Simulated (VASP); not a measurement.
A run of VASP 6.6.1 is set up as follows.

The input INCAR:

```
SYSTEM = Te2Pt
PREC     = Accurate       ! precision mode
ENCUT    = 400            ! plane-wave cutoff, eV
EDIFF    = 1E-6           ! SCF threshold, eV
ISMEAR   = 0              ! smearing method
SIGMA    = 0.02           ! smearing width, eV
LREAL    = .FALSE.        ! projectors in reciprocal space
LASPH    = .TRUE.         ! aspherical terms in the spheres
NELM     = 120            ! most SCF steps
ALGO     = Normal         ! electronic algorithm
ISIF     = 2              ! what is computed and relaxed
LWAVE    = .FALSE.        ! write WAVECAR
LCHARG   = .TRUE.         ! write CHGCAR
LDIPOL   = .TRUE.       
IDIPOL   = 3            
DIPOL    = 0.5 0.5 0.500
GGA      = PE             ! functional
IVDW     = 12             ! dispersion correction
LELF     = .TRUE.         ! ELF
LVHAR    = .TRUE.       
LVACPOTAV= .TRUE.       
NBANDS   = 18             ! bands
GGA_COMPAT= .FALSE.      
NELMDL   = -8
```

File KPOINTS:

```
regular mesh
0
G
  9 9 1
  0 0 0
```

The input POSCAR:

```
Te2Pt
1.0
    3.8140000000      0.0000000000      0.0000000000
   -1.9070000000      3.3030208900      0.0000000000
    0.0000000000      0.0000000000     32.0000000000
Pt Te
1 2
Direct
    0.0000000000      0.0000000000      0.5000000000
    0.3333333333      0.6666666667      0.5451562500
    0.6666666667      0.3333333333      0.4548437500
```

Potentials or basis: VASP PAW PBE potentials, release 64 (Pt, Te).

Command:

```bash
$ cat potpaw_PBE.64/Pt/POTCAR potpaw_PBE.64/Te/POTCAR > POTCAR
$ mpirun -np 1 vasp_std > vasp.out
```

**Question.** What does it give for the dispersion energy per atom?

**Answer.** -0.373 eV.

**Question.** What does it give for the largest force?

**Answer.** 0.613 eV/Å.

Forces in eV/Å, atoms in the order of the input:
```
Pt   0.000  0.000  0.000
Te   0.000  0.000  0.613
Te   0.000  0.000 -0.613
```

The PBE+D3(BJ) single point behind this (3 atoms in its input) needed 1.9 min (wall time) on one MPI rank of Intel Xeon 8481C. The host was shared with other jobs, which can slow a run.
